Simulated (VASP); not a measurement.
# Al16As16H (a cell with a defect) in VASP: single point with PBE

Aim: the single point of Al16As16H (a cell with a defect) with PBE.

All numbers are computed with VASP 6.6.1; they aren't measurements. Logs are shortened: lines on timing, memory, paths and dates and some standing lists are left out, and cuts for length are marked.

## (1) The cell of the first run

The cell holds a defect, 33 atoms: a = 9.921 Å, b = 9.921 Å, c = 9.921 Å, α = 109.47°, β = 109.47°, γ = 109.47°.

## (2) Single point, PBE, collinear spin (with an interstitial atom, then relaxed in part)

Contents of INCAR:

```
PREC = Accurate
ENCUT = 520
EDIFF = 1E-6
ISMEAR = 0
SIGMA = 0.01
LREAL = Auto
LASPH = T
NELM = 150
ALGO = Normal
ISIF = 2
LWAVE = F
LCHARG = F
ISPIN = 2
MAGMOM = 0.091 0.091 0 0 0 0 0 0 0 0.091 0.091 0.091 0 0 0.091 0 0 0 0 0 0 0.091 0 0 0 0.091 0.091 0.091 0 0 0 0 0.091
LORBIT = 11
GGA = PE
NBANDS = 90
KPAR = 2
```

Contents of KPOINTS:

```
Automatic mesh
0
Gamma
  2 2 2
  0.5 0.5 0.5
```

Contents of POSCAR:

```
Al16As16H
1.0
   -5.7279123196      5.7279123196     -5.7279123196
    5.7279123196     -5.7279123196     -5.7279123196
   -5.7279123196     -5.7279123196      5.7279123196
Al As H
16 16 1
Direct
    0.4998396029      0.2512759968      0.2503175983
    0.2443455324      0.2451237823      0.4943429539
   -0.0001194278      0.2501922832      0.7501909733
    0.7493633375      0.0006532353      0.2501567737
    0.7503472026      0.2511164873      0.0006464079
    0.4998286377      0.0016883627      0.4988058573
    0.2492714430      0.0005297415      0.7500864692
   -0.0001690408      0.7501576353      0.2501626790
    0.9987700709      0.9995458983      0.9977365710
    0.7491163453      0.7499147898      0.4996791924
    0.4998680279      0.7561542700      0.7498867378
    0.2505533359      0.5006145843      0.2504170130
    0.2503128687      0.7510999392      0.0006535189
    0.0009108673      0.5006222409      0.4987983650
    0.7553380474      0.5005783534      0.7498242016
    0.4999071954      0.5005604344      0.0034589024
    0.4998387435      0.0013229463      0.2495037653
    0.2496117875     -0.0003397537      0.5000488389
   -0.0008808283     -0.0000645490      0.7487968740
    0.7506128270      0.7514197290      0.2507714879
    0.7506185622      0.0016310087      0.0010307453
    0.4998181479      0.7526372630      0.4990706994
    0.2490942376      0.7508207359      0.7502644334
    0.0005311183      0.5006414299      0.2494952839
    0.0007809788      0.7513411653      0.0009856766
    0.7517891920      0.5006052255      0.4990170517
    0.4998400167      0.5006345269      0.7371652285
    0.2478761384      0.2486111225      0.2470620141
    0.2491290304      0.5006492448      0.0000330322
   -0.0011451373      0.2504002481      0.5000223389
    0.7500662497      0.2498487728      0.7502631929
    0.4997932620      0.2497280486     -0.0001043191
    0.4988685614      0.5014343184      0.5585753497
```

Potentials or basis: VASP PAW PBE potentials, release 64 (Al, As, H).

Launch:

```bash
$ cat potpaw_PBE.64/Al/POTCAR potpaw_PBE.64/As/POTCAR potpaw_PBE.64/H/POTCAR > POTCAR
$ mpirun -np 4 vasp_std > vasp.out
```

OUTCAR:

```text
PREC = Accurate
   ENCUT = 520
   EDIFF = 1E-6
   ISMEAR = 0
   LREAL = Auto
   LASPH = T
   NELM = 150
   ISIF = 2
   ISPIN = 2
   LORBIT = 11
   GGA = PE

 ion  position               nearest neighbor table
   1  0.500  0.251  0.250-  17 2.48  32 2.48  28 2.48  26 2.48
   2  0.244  0.245  0.494-  18 2.47  30 2.47  28 2.48  27 2.50
   3  1.000  0.250  0.750-  19 2.48  31 2.48  29 2.48  30 2.48
   4  0.749  0.001  0.250-  17 2.48  30 2.48  20 2.48  21 2.48
   5  0.750  0.251  0.001-  24 2.48  21 2.48  32 2.48  31 2.48
   6  0.500  0.002  0.499-  22 2.47  17 2.47  31 2.48  18 2.48
[... 18 lines left out ...]
  25  0.001  0.751  0.001-  15 2.47  13 2.48   8 2.48   9 2.48
  26  0.752  0.501  0.499-  14 2.47  15 2.48  10 2.48   1 2.48
  27  0.500  0.501  0.737-  33 1.77  11 2.50   2 2.50  15 2.50  16 2.64
  28  0.248  0.249  0.247-   9 2.47   2 2.48   1 2.48  12 2.48
  29  0.249  0.501  0.000-  16 2.48   3 2.48  13 2.48  12 2.48
  30  0.999  0.250  0.500-   2 2.47   4 2.48   3 2.48  14 2.48
  31  0.750  0.250  0.750-  15 2.47   3 2.48   5 2.48   6 2.48
  32  0.500  0.250  1.000-  16 2.48   5 2.48   7 2.48   1 2.48
  33  0.499  0.501  0.559-  27 1.77

  LATTYP: Found a body centered cubic cell.
 ALAT       =    11.4558246392

  Lattice vectors:

 A1 = (  -5.7279123196,   5.7279123196,  -5.7279123196)
 A2 = (   5.7279123196,  -5.7279123196,  -5.7279123196)
 A3 = (  -5.7279123196,  -5.7279123196,   5.7279123196)

Analysis of symmetry for initial positions (statically):
=====================================================================
 Subroutine PRICEL returns:
 Original cell was already a primitive cell.

 Routine SETGRP: Setting up the symmetry group for a
 body centered cubic supercell.

 Subroutine GETGRP returns: Found  1 space group operations
 (whereof  1 operations were pure point group operations)
 out of a pool of 48 trial point group operations.

The static configuration has the point symmetry C_1 .

Analysis of symmetry for dynamics (positions and initial velocities):
=====================================================================
 Subroutine PRICEL returns:
 Original cell was already a primitive cell.

 Routine SETGRP: Setting up the symmetry group for a
 body centered cubic supercell.

 Subroutine GETGRP returns: Found  1 space group operations
 (whereof  1 operations were pure point group operations)
 out of a pool of 48 trial point group operations.

The dynamic configuration has the point symmetry C_1 .

Analysis of structural, dynamic, and magnetic symmetry:
=====================================================================
 Subroutine PRICEL returns:
 Original cell was already a primitive cell.

 Routine SETGRP: Setting up the symmetry group for a
 body centered cubic supercell.

 Subroutine GETGRP returns: Found  1 space group operations
 (whereof  1 operations were pure point group operations)
 out of a pool of 48 trial point group operations.

The overall configuration has the point symmetry C_1 .

 Subroutine INISYM returns: Found  1 space group operations
 (whereof  1 operations are pure point group operations),
 and found     1 'primitive' translations

----------------------------------------------------------------------------------------

                                     Primitive cell

  volume of cell :     751.7078

  direct lattice vectors                    reciprocal lattice vectors
    -5.727912320  5.727912320 -5.727912320    -0.087291839  0.000000000 -0.087291839
     5.727912320 -5.727912320 -5.727912320     0.000000000 -0.087291839 -0.087291839
    -5.727912320 -5.727912320  5.727912320    -0.087291839 -0.087291839  0.000000000

  length of vectors
     9.921035159  9.921035159  9.921035159     0.123449303  0.123449303  0.123449303

  position of ions in fractional coordinates (direct lattice)
     0.499839603  0.251275997  0.250317598
     0.244345532  0.245123782  0.494342954
     0.999880572  0.250192283  0.750190973
     0.749363338  0.000653235  0.250156774
     0.750347203  0.251116487  0.000646408
     0.499828638  0.001688363  0.498805857
[... 25 lines left out ...]
     0.499793262  0.249728049  0.999895681
     0.498868561  0.501434318  0.558575350

  ion indices of the primitive-cell ions
   primitive index   ion index
[... 70 lines left out ...]
   dimension x,y,z NGXF=   160 NGYF=  160 NGZF=  160
   ions per type =              16  16   1
   NGX,Y,Z   is equivalent  to a cutoff of  13.41, 13.41, 13.41 a.u.
   NGXF,Y,Z  is equivalent  to a cutoff of  26.81, 26.81, 26.81 a.u.
 SYSTEM =  unknown system
   PREC   = accura    normal or accurate (medium, high low for compatibility)
   ISTART =      0    job   : 0-new  1-cont  2-samecut
   ICHARG =      2    charge: 1-file 2-atom 10-const
   ISPIN  =      2    spin polarized calculation?
   LNONCOLLINEAR =      F non collinear calculations
   LSORBIT =      F    spin-orbit coupling
   LASPH  =      T    aspherical Exc in radial PAW
   ENCUT  =  520.0 eV  38.22 Ry    6.18 a.u.  18.45 18.45 18.45*2*pi/ulx,y,z
   NELM   =    150;   NELMIN=  2; NELMDL= -5     # of ELM steps
   EDIFF  = 0.1E-05   stopping-criterion for ELM
   LREAL  =      T    real-space projection
   EDIFFG = 0.1E-04   stopping-criterion for IOM
   NSW    =      0    number of steps for IOM
   IBRION =     -1    ionic relax: 0-MD 1-quasi-New 2-CG
   NFREE  =      0    steps in history (QN), initial steepest desc. (CG)
   ISIF   =      2    stress and relaxation
   ISYM   =      2    0-nonsym 1-usesym 2-fastsym
   POTIM  = 0.5000    time-step for ionic-motion
   TEBEG  =    0.0;   TEEND  =   0.0 temperature during run
   PSTRESS=    0.0 pullay stress
   NELECT =     129.0000    total number of electrons
   NUPDOWN=      -1.0000    fix difference up-down
   EMIN   =  10.00;   EMAX   =-10.00  energy-range for DOS
   EFERMI =   0.00;   METHOD = LEGACY
   ISMEAR =     0;   SIGMA  =   0.01  broadening in eV -4-tet -1-fermi 0-gaus
   EFERMI_NEDOS =   21; number of points for ismear=-14 and -15
   IALGO  =     38    algorithm
   IMIX   =      4    mixing-type and parameters
     AMIX     =   0.40;   BMIX     =  1.00
     AMIX_MAG =   1.60;   BMIX_MAG =  1.00
  volume/ion in A,a.u.               =      22.78       153.72
  Fermi-wavevector in a.u.,A,eV,Ry     =   0.909749  1.719177 11.260776  0.827644
  Thomas-Fermi vector in A             =   2.033830
   LORBIT       =     11    0 simple, 1 ext, 2 COOP (PROOUT), +10 PAW based schemes
   GGA     = PE    functional components
   LHFCALC =     F    Hartree Fock is set to
   AEXX    =    0.0000 exact exchange contribution
   IVDW    =     0    specifies the selected vdW correction
   LEPSILON=     F    determine dielectric tensor
   LRPA    =     F    only Hartree local field effects (RPA)
 spin polarized calculation
 Gauss-broadening in eV      SIGMA  =   0.01
  energy-cutoff  :      520.00
  volume of cell :      751.71
 maximum number of plane-waves:     20280
 NGX is ok and might be reduce to    80

 number of electron     129.0000001 magnetization       1.0000221

 Free energy of the ion-electron system (eV)
  ---------------------------------------------------
  ext. energy  EPLUGINS =         0.00000000
  ---------------------------------------------------
  free energy    TOTEN  =      -151.45364292 eV

  energy without entropy =     -151.45364292  energy(sigma->0) =     -151.45364292

 E-fermi :   4.6291     XC(G=0):  -8.9321

 val. band max:        4.5657091422   @ k =   0.2500  -0.2500   0.2500
 cond. band min:       4.9807351399   @ k =   0.2500   0.2500   0.2500
 fundamental gap:      0.4150259978
 Fermi energy:         4.6291315327

 spin component 1

 k-point     1 :       0.2500    0.2500    0.2500
  band No.  band energies     occupation
      1      -7.7386      1.00000
      2      -7.5274      1.00000
      3      -7.5270      1.00000
      4      -7.5186      1.00000
      5      -6.8173      1.00000
      6      -6.5176      1.00000
[... 305 lines left out ...]
     75       6.9650      0.00000
     76       7.0242      0.00000
 Fermi energy:         4.6291315327

 spin component 2

 k-point     1 :       0.2500    0.2500    0.2500
  band No.  band energies     occupation
      1      -7.6650      1.00000
      2      -7.5189      1.00000
      3      -7.5186      1.00000
      4      -7.5002      1.00000
      5      -6.7602      1.00000
      6      -6.5126      1.00000
[... 305 lines left out ...]
     75       6.9798      0.00000
     76       7.0566      0.00000
 [bands above 76 left out]

------------------------ aborting loop because EDIFF is reached ----------------------------------------

  FORCE on cell =-STRESS in cart. coord.  units (eV):
  Direction    XX          YY          ZZ          XY          YZ          ZX
  --------------------------------------------------------------------------------------
  -------------------------------------------------------------------------------------
  Total        2.8987165      2.8779006      2.8826897     -0.0455528      0.0778542      0.0379723
  in kB        6.1782753      6.1339086      6.1441159     -0.0970905      0.1659372      0.0809335
  external PRESSURE =       6.1520999 kB  Pullay stress =       0.0000000 kB

 VOLUME and BASIS-vectors are now :
 -----------------------------------------------------------------------------
  energy-cutoff  :      520.00
  volume of cell :      751.71
      direct lattice vectors                 reciprocal lattice vectors
    -5.727912320  5.727912320 -5.727912320    -0.087291839  0.000000000 -0.087291839
     5.727912320 -5.727912320 -5.727912320     0.000000000 -0.087291839 -0.087291839
    -5.727912320 -5.727912320  5.727912320    -0.087291839 -0.087291839  0.000000000

 POSITION                                       TOTAL-FORCE (eV/Angst)
 -----------------------------------------------------------------------------------
     -2.85755     -0.01005     -2.86853        -0.003285      0.002729      0.002591
     -2.82710     -2.83601      0.02792        -0.002592      0.006484      0.016267
     -8.59118     -0.00288     -2.86328        -0.000648     -0.001777      0.001234
     -5.72142      2.85567     -2.86315        -0.004954      0.005157      0.002617
     -2.86325      2.85585     -5.73259        -0.001643      0.005193      0.005067
     -5.71042     -0.00381     -0.01553        -0.002379     -0.006657      0.001471
[... 25 lines left out ...]
     -7.15967     -4.29496      1.43412         0.000194     -0.005557     -0.008163
     -3.18477     -3.21417     -2.53018         0.007187      0.018907     -0.011287
 -----------------------------------------------------------------------------------
    total drift:                                0.102468     -0.088688     -0.073749

  FREE ENERGIE OF THE ION-ELECTRON SYSTEM (eV)
  ---------------------------------------------------
  free  energy   TOTEN  =      -151.4536429190 eV

  energy  without entropy=     -151.4536429190  energy(sigma->0) =     -151.45364292

 total charge

# of ion       s       p       d       tot
------------------------------------------
    1        0.405   0.355   0.000   0.760
    2        0.409   0.353   0.000   0.762
    3        0.404   0.357   0.000   0.761
    4        0.404   0.357   0.000   0.761
    5        0.404   0.357   0.000   0.761
    6        0.405   0.359   0.000   0.764
[... 25 lines left out ...]
   32        1.196   1.656   0.024   2.875
   33        0.466   0.013   0.000   0.479
--------------------------------------------------
tot         26.101  32.179   0.408  58.687

 magnetization (x)

# of ion       s       p       d       tot
------------------------------------------
    1        0.003   0.002   0.000   0.005
    2        0.007   0.003   0.000   0.011
    3        0.001   0.001   0.000   0.001
    4        0.001   0.001   0.000   0.001
    5        0.001   0.001   0.000   0.001
    6        0.002   0.004   0.000   0.006
[... 25 lines left out ...]
   32        0.002   0.008   0.001   0.011
   33        0.151   0.000   0.000   0.151
--------------------------------------------------
tot          0.247   0.109   0.035   0.391
```

It took 5.6 min on 4 MPI ranks of Intel Xeon Platinum 8259CL at 2.50GHz (Skylake/Cascade Lake), shared host; peak memory 0.9 GiB.

What came out:

```
Free energy                                           : -151.4536 eV
Pressure                                              : 0.6 GPa
Largest force                                         : 0.023 eV/Å
Band gap on the k mesh                                : 0.41 eV
Net moment                                            : 1.00 μB per cell
Site moments                                          : Al +0.01, +0.00, +0.07 (each value once); As +0.01, +0.00, +0.03 (each value once); H +0.15 μB
Valence electrons inside the program's atomic spheres : Al 0.76, 0.77 (each value once); As 2.88, 2.86 (each value once); H 0.48
```

Forces in eV/Å, atoms in the order of the input:
```
Al  -0.003  0.003  0.003
Al  -0.003  0.006  0.016
Al  -0.001 -0.002  0.001
Al  -0.005  0.005  0.003
Al  -0.002  0.005  0.005
Al  -0.002 -0.007  0.001
Al  -0.006  0.004  0.001
Al   0.000 -0.002  0.001
Al  -0.002  0.002  0.009
Al  -0.004  0.001  0.000
Al  -0.003 -0.009  0.000
Al   0.000  0.003  0.003
Al  -0.002  0.005  0.004
Al  -0.009  0.001  0.003
Al  -0.014  0.005  0.002
Al   0.007  0.010 -0.005
As   0.010 -0.001 -0.009
As  -0.005  0.006  0.013
As   0.016  0.007 -0.002
As   0.002 -0.007 -0.005
As  -0.005 -0.012 -0.008
As  -0.006  0.005  0.002
As   0.012 -0.014  0.008
As   0.005  0.006 -0.016
As  -0.009 -0.015 -0.011
As   0.001  0.003 -0.002
As   0.007 -0.011 -0.004
As   0.002  0.001 -0.002
As   0.004 -0.004 -0.002
As   0.010 -0.012  0.007
As  -0.001  0.005  0.002
As   0.000 -0.006 -0.008
H    0.007  0.019 -0.011
```

Levels at points of the mesh, in eV from the valence-band top:
Spin up:
| k point | band 63 | band 64 | band 65 | band 66 | band 67 | band 68 |
| --- | --- | --- | --- | --- | --- | --- |
| (0.25, 0.25, 0.25) | -1.43 | -1.43 | -0.20 | 1.47 | 1.50 | 1.50 |
Spin down:
```tsv
k point	band 60	band 61	band 62	band 63	band 64	band 65	band 66	band 67	band 68	band 69
(0.25, 0.25, 0.25)	-1.43	-1.43	-1.42	-1.42	-1.42	0.42	1.51	1.51	1.51	1.53
```

Caveat: the cell differs from its parent crystal (with an interstitial atom, then relaxed in part).
